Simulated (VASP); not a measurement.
Wanted: the native input for a VASP 6.6.1 run.

```
Task                   : single point
Functional             : RPBE
Potentials or basis    : VASP PAW PBE potentials, release 64 (W_sv)
Cutoff                 : 520 eV
k mesh                 : 12 × 12 × 12
Occupations            : methfessel-paxton, width 0.025 eV
Spin                   : collinear spin
Starting moments       : [0.5] μB
Dipole correction      : no
Further INCAR settings : ALGO = Fast; EDIFF = 1e-06; NBANDS = 17
```

The structure of W lies in POSCAR:

```
W
1.0
   -1.5389710662      1.5389710662      1.5389710662
    1.5389710662     -1.5389710662      1.5389710662
    1.5389710662      1.5389710662     -1.5389710662
W
1
Direct
    0.0000000000      0.0000000000      0.0000000000
```

The input as run:

INCAR

```
ALGO = Fast ; EDIFF = 1E-6
ENCUT = 520 ; GGA = RP
ISIF = 2 ; ISMEAR = 1
ISPIN = 2 ; LASPH = T
LCHARG = T ; LELF = T
LMAXMIX = 4 ; LORBIT = 11
LREAL = F ; LVHAR = T
LWAVE = F ; MAGMOM = 0.5
NBANDS = 17 ; NELM = 150
PREC = Accurate ; SIGMA = 0.025
```

KPOINTS

```
k-points
0
Gamma
  12 12 12
```

Potentials or basis: VASP PAW PBE potentials, release 64 (W_sv).

The run is started by

```sh
$ cat potpaw_PBE.64/W_sv/POTCAR > POTCAR
$ mpirun -np 1 vasp_std > vasp.out
```

It gave:

| Quantity | Value |
| --- | --- |
| Pressure | 42.8 GPa |
| Band gap on the k mesh | zero (filled and empty bands overlap) |
| Net moment | 0.00 μB per cell |
| Valence electrons inside the program's atomic spheres | W 12.31 |

Caveat: the cell stands under pressure; the PAW data sets were made with another functional, which shifts forces and pressure a little; spin-orbit coupling is left out, which moves the levels of the heavy elements.

Run time: 23 s on 1 thread of Intel(R) Xeon(R) 6975P-C (Granite Rapids) (shared host), peak memory 0.15 GiB.
